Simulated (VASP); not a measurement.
## SrTiO3: G0W0 quasiparticle levels with PBE

SrTiO3:

```
Sr Ti O
1.0
     3.90500    0.00000    0.00000
     0.00000    3.90500    0.00000
     0.00000    0.00000    3.90500
Sr Ti O
1 1 3
Direct
  0.00000 0.00000 0.00000
  0.50000 0.50000 0.50000
  0.50000 0.50000 0.00000
  0.50000 0.00000 0.50000
  0.00000 0.50000 0.50000
```

- Program: VASP 6.6.1
- Task: G0W0 quasiparticle levels
- Functional: PBE
- Potentials or basis: VASP PAW PBE potentials, release 64 (Sr_sv_GW, Ti_sv_GW, O_GW)
- Cutoff: 500 eV
- k mesh: 3 × 3 × 3
- Occupations: gaussian, width 0.01 eV
- Spin: no spin polarisation
- Dipole correction: no
- GW scheme: G0W0
- GW iterations: 1
- Cutoff of the response function: 113.3
- Frequency points: 96
- Empty bands: 280
- Further INCAR settings: ALGO = EVGW0; EDIFF = 1e-08; NBANDS = 300

| Quantity | Value |
| --- | --- |
| Quasiparticle gap | 3.59 eV |
| Least direct quasiparticle gap | 3.60 eV |
| Band gap of the starting levels on the mesh | 2.12 eV |
| Least direct gap of the starting levels on the mesh | 2.15 eV |

Run time: 2.8 min on 1 thread of Intel(R) Xeon(R) 6975P-C (Granite Rapids) (shared host), peak memory 0.46 GiB.

Caveat: the k points lie up to 0.54 Å⁻¹ apart; bands, screening cutoff and mesh are small and nothing is extrapolated, so the quasiparticle values aren't converged.
